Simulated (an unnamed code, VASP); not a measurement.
BaTe: VASP beside the unnamed code

```
Ba Te
1.0
    -0.00064    3.53913    3.53677
     3.53795    3.53843    0.00011
    -3.53033    7.06930   -3.52727
Ba Te
2 2
Direct
  0.75008 0.74964 0.74999
  0.25008 0.24995 0.24995
  0.99966 0.00054 0.00001
  0.50018 0.49988 0.50005
```

Change from the starting cell: cell x2, atoms moved at random (sigma 0.15 Å) and cell strained at random (1.5 %), then relaxed without symmetry.

Alike in both runs: functional PBE; k mesh 4 × 4 × 4; occupations gaussian, width 0.1 eV; no spin polarisation.

The unnamed code relaxed the structure, and its values are those at the end. VASP's run is a single point on that final structure, the one shown.

|  | VASP | unnamed code |
| --- | --- | --- |
| version | VASP 6.6.1 | unnamed code |
| potentials or method | VASP PAW PBE potentials, release 64 (Ba_sv, Te) | scalar-relativistic, plane waves, PAW |
| plane-wave cutoff (eV) | 520 | 420 |
| valence electrons in the cell | 32 | 52 |

The unnamed code gave:

* gap on the k mesh at the Fermi level (eV): 1.65
* least direct gap on the mesh (eV): 2.01
* pressure (GPa): -0.1

What did VASP give for the same quantities?

gap on the k mesh at the Fermi level (eV): 1.58; least direct gap on the mesh (eV): 1.96; pressure (GPa): 0.2.

With one functional, cell and mesh, what is left measures potentials, basis and numerics. VASP's potentials hold 32 valence electrons a cell and the unnamed code's 52, so a difference there can come from the potentials and not from the codes.

Neither program's run includes spin-orbit coupling.

Cost of the runs:

- unnamed code: 88 s of wall time on 1 thread of an Intel Xeon Platinum 8259CL (Skylake/Cascade Lake), started by `dft run input.yaml --threads 1 --pin off --max-ram 2560MiB --backend cpu --events-out ev --progress --plain --runs-dir out`.

Each time is that of a single run on a shared host, so it is rough. The unnamed code's time covers its whole relaxation, of 5 steps. The unnamed code was a development build. These times show the scale of the cost.
